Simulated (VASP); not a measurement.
Crystal: AlH2.

```xyz
3
Lattice="2.8019 0.0000 0.0000 -1.4010 2.4265 0.0000 0.0000 0.0000 3.1408" Properties=species:S:1:pos:R:3 pbc="T T T"
Al    0.0000    0.0000    0.0000
H     1.4010    0.8088    1.5704
H     0.0000    1.6177    1.5704
```

The cell was generated, and may not be a known phase.

```yaml
Program: VASP 6.6.1
Task: relaxation of cell and atoms
Functional: PBE
Potentials_or_basis: VASP PAW PBE potentials, release 64 (Al, H)
Cutoff: 500 eV
k_mesh: 18 × 18 × 14
Occupations: gaussian, width 0.1 eV
Spin: no spin polarisation
```

At the start: pressure 0.8 GPa; volume 7.12 Å³/atom.

**Question.** Where does the relaxation end?

**Answer.** Over 18 steps the energy falls by 8.6 meV/atom and the volume is 7.17 Å³/atom (+0.7 %); space group P6/mmm (No. 191, to 0.1 Å) before and after.

Step by step:
| step | energy change (eV) | largest force (eV/Å) | pressure (GPa) | volume (Å³) |
| --- | --- | --- | --- | --- |
| 1 | 0.0000 | 0.0000 | 0.83 | 21.35 |
| 2 | -0.0008 | 0.0000 | 0.33 | 21.47 |
| 3 | -0.0014 | 0.0000 | -0.42 | 21.65 |
| 4 | -0.0015 | 0.0000 | -0.70 | 21.72 |
| 5 | -0.0024 | 0.0000 | -0.77 | 21.73 |
| 6 | -0.0059 | 0.0000 | -1.03 | 21.78 |
| 7 | -0.0137 | 0.0000 | -1.49 | 21.88 |
| 8 | -0.0194 | 0.0000 | -2.30 | 22.03 |
| 9 | -0.0207 | 0.0000 | -1.94 | 21.94 |
| 10 | -0.0249 | 0.0000 | -0.93 | 21.69 |
| 11 | -0.0191 | 0.0000 | 1.42 | 21.18 |
| 12 | -0.0256 | 0.0000 | -0.49 | 21.59 |
| 13 | -0.0257 | 0.0000 | 0.01 | 21.47 |
| 14 | -0.0258 | 0.0000 | -0.21 | 21.52 |
| 15 | -0.0258 | 0.0000 | -0.25 | 21.53 |
| 16 | -0.0258 | 0.0000 | -0.22 | 21.53 |
| 17 | -0.0258 | 0.0000 | -0.20 | 21.52 |
| 18 | -0.0258 | 0.0000 | -0.12 | 21.50 |

Final structure:
```
Al H
1.0
     2.95196    0.00000    0.00000
    -1.47598    2.55647    0.00000
     0.00000    0.00000    2.84890
Al H
1 2
Direct
  0.00000 0.00000 0.00000
  0.66667 0.33333 0.50000
  0.33333 0.66667 0.50000
```

Caveat: an odd number of electrons without spin polarisation forces a metal; a magnetic or distorted state may lie lower.

Timing: the PBE cell relaxation behind this (3 atoms in its input) took 2.9 min of wall time on one MPI rank of Intel Xeon 8481C. Launch command: `mpirun -np 1 vasp_std > vasp.out`. The host was shared, so the time is rough.
